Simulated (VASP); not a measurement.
Crystal: Cs3W.

```
Cs W
1.0
     5.30069    0.00000    0.00000
     0.00000    5.30069    0.00000
     0.00000    0.00000    5.30069
Cs W
3 1
Direct
  0.00000 0.50000 0.50000
  0.50000 0.00000 0.50000
  0.50000 0.50000 0.00000
  0.00000 0.00000 0.00000
```

- Program: VASP 6.6.1
- Task: relaxation of cell and atoms
- Functional: PBE
- Potentials or basis: VASP PAW PBE potentials, release 64 (Cs_sv, W_sv)
- Cutoff: 600 eV
- k mesh: 10 × 10 × 10
- Occupations: gaussian, width 0.1 eV
- Spin: no spin polarisation

At the start: pressure 2.4 GPa; volume 37.23 Å³/atom.

How do energy, volume and symmetry change on relaxing?

Over 5 steps the energy falls by 56.2 meV/atom and the volume is 46.97 Å³/atom (+26.1 %); space group Pm-3m (No. 221, to 0.1 Å) before and after.

The path:
```tsv
step	energy change (eV)	largest force (eV/Å)	pressure (GPa)	volume (Å³)
1	0.0000	0.0000	2.42	148.94
2	-0.1388	0.0000	1.24	161.41
3	-0.2147	0.0000	0.34	177.81
4	-0.2242	0.0000	0.08	185.41
5	-0.2248	0.0000	0.00	187.88
```

Final structure:
```yaml
crystal:
  lattice:
    - [5.72744, 0.00000, 0.00000]
    - [0.00000, 5.72744, 0.00000]
    - [0.00000, 0.00000, 5.72744]
  atoms:
    - { symbol: Cs, position: [0.00000, 0.50000, 0.50000] }
    - { symbol: Cs, position: [0.50000, 0.00000, 0.50000] }
    - { symbol: Cs, position: [0.50000, 0.50000, 0.00000] }
    - { symbol: W, position: [0.00000, 0.00000, 0.00000] }
```

Caveat: the volume moved by over 15 % at a fixed basis, so the end points are rough.

Timing: the PBE cell relaxation behind this (4 atoms in its input) took 45 min of wall time on one MPI rank of Intel Xeon 8259CL. The command was `mpirun -np 1 vasp_std > vasp.out`. The host was shared with other jobs, which can slow a run.
